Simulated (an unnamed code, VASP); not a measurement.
CaO in VASP and in the unnamed code

POSCAR

```
CaO
1.0
    0.0000000000      2.4831726570      2.7812956909
    2.4831726570      0.0000000000      2.7812956909
    2.4831726570      2.4831726570      0.0000000000
Ca O
1 1
Direct
    0.0000000000      0.0000000000      0.0000000000
    0.2500000000      0.2500000000      0.2500000000
```

Contents of INCAR.step1:

```
PREC = Accurate ; ENCUT = 520
EDIFF = 1E-5 ; ISMEAR = 0
SIGMA = 0.01 ; LREAL = F
LASPH = T ; NELM = 60
ALGO = Normal ; ISIF = 2
LWAVE = T ; NBANDS = 15
GGA = PE
```

File INCAR.step2:

```
PREC = Accurate ; ENCUT = 520
EDIFF = 1E-6 ; ISMEAR = 0
SIGMA = 0.01 ; LREAL = F
LASPH = T ; NELM = 60
ALGO = Normal ; ISIF = 2
LWAVE = F ; LCHARG = T
GGA = PE ; LHFCALC = T
HFSCREEN = 0.2079 ; PRECFOCK = Normal
LELF = T ; LVHAR = T
NBANDS = 15 ; ISTART = 1
```

KPOINTS

```
Automatic mesh
0
Gamma
  6 6 6
```

Input for the unnamed code:

```yaml
crystal:
  lattice:
    - [0.0, 2.483172657, 2.7812956909]
    - [2.483172657, 0.0, 2.7812956909]
    - [2.483172657, 2.483172657, 0.0]
  atoms:
    - { symbol: Ca, position: [0.0, 0.0, 0.0] }
    - { symbol: O, position: [0.25, 0.25, 0.25] }
kpoints:
  mp_grid: { grid: [6, 6, 6] }
  band_path:
    path:
      - [0.0, 0.0, 0.0]
      - [-0.5, -0.5, 0.0]
      - [-0.375, -0.375, 0.25]
      - [-0.375, 0.0, 0.375]
      - [0.0, 0.0, 0.5]
      - [-0.5, -0.25, 0.25]
    npoints: 1
hamiltonian:
  xc: hse06
scf:
  occupations: { method: fixed }
  n_extra_bands: 4
output:
  forces: true
  stress: true
  eigenvalues: true
```

Change from the starting cell: epitaxial_xy strain -4.7%.

Alike in both runs: task single point; functional HSE06; k mesh 6 × 6 × 6; no spin polarisation.

|  | VASP | unnamed code |
| --- | --- | --- |
| version | VASP 6.6.1 | unnamed code |
| potentials or method | VASP PAW PBE potentials, release 64 (Ca_sv, O) | plane waves, PAW |
| plane-wave cutoff (eV) | 520 | 420 |
| occupations | gaussian, width 0.01 eV | fixed |
| valence electrons in the cell | 16 | 16 |

|  | VASP | unnamed code | unnamed code less VASP |
| --- | --- | --- | --- |
| gap on the k mesh at the Fermi level (eV) | 4.68 | 4.69 | +0.018 |
| pressure (GPa) | 2.8 | 2.2 | -0.64 |
| traceless stress, the component that is largest in VASP (GPa) | -2.23 | -2.32 | -0.096 |

The unnamed code's warnings: stress exchange threshold loose, stress scf threshold loose.
